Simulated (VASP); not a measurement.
A run of VASP 6.6.1 is set up as follows.

The input INCAR:

```
SYSTEM = BaO
  PREC = Accurate
  ENCUT = 1340
  EDIFF = 1E-6
  ISMEAR = 0
  SIGMA = 0.01
  LREAL = .FALSE.
  LASPH = .TRUE.
  NELM = 120
  ALGO = Normal
  ISIF = 2
  LWAVE = .FALSE.
  LCHARG = .FALSE.
  GGA = PE
  NBANDS = 15
  GGA_COMPAT = .FALSE.
```

KPOINTS

```
Automatic mesh
0
G
  5 5 5
  0 0 0
```

The input POSCAR:

```
BaO
1.0
    0.0000000000      2.7500000000      2.7500000000
    2.7500000000      0.0000000000      2.7500000000
    2.7500000000      2.7500000000      0.0000000000
Ba O
1 1
Direct
    0.0000000000      0.0000000000      0.0000000000
    0.5000000000      0.5000000000      0.5000000000
```

Potentials or basis: VASP PAW PBE potentials, release 64 (Ba_sv, O_h).

Run with:

```sh
$ cat potpaw_PBE.64/Ba_sv/POTCAR potpaw_PBE.64/O_h/POTCAR > POTCAR
$ mpirun -np 1 vasp_std > vasp.out
```

Q: What does it give for the pressure?

A: 4.8 GPa.

Q: Predict the band gap on the k mesh.

A: 2.17 eV (least direct gap 2.31 eV).

Caveat: the cell stands under pressure; spin-orbit coupling is left out, which moves the levels of the heavy elements; an odd mesh through Γ misses points on the zone boundary, where band edges can lie.

The PBE single point behind this (2 atoms in its input) took 37 s of wall time on one MPI rank of AMD EPYC 7R13 (Zen 3). The host was shared with other jobs, which can slow a run.
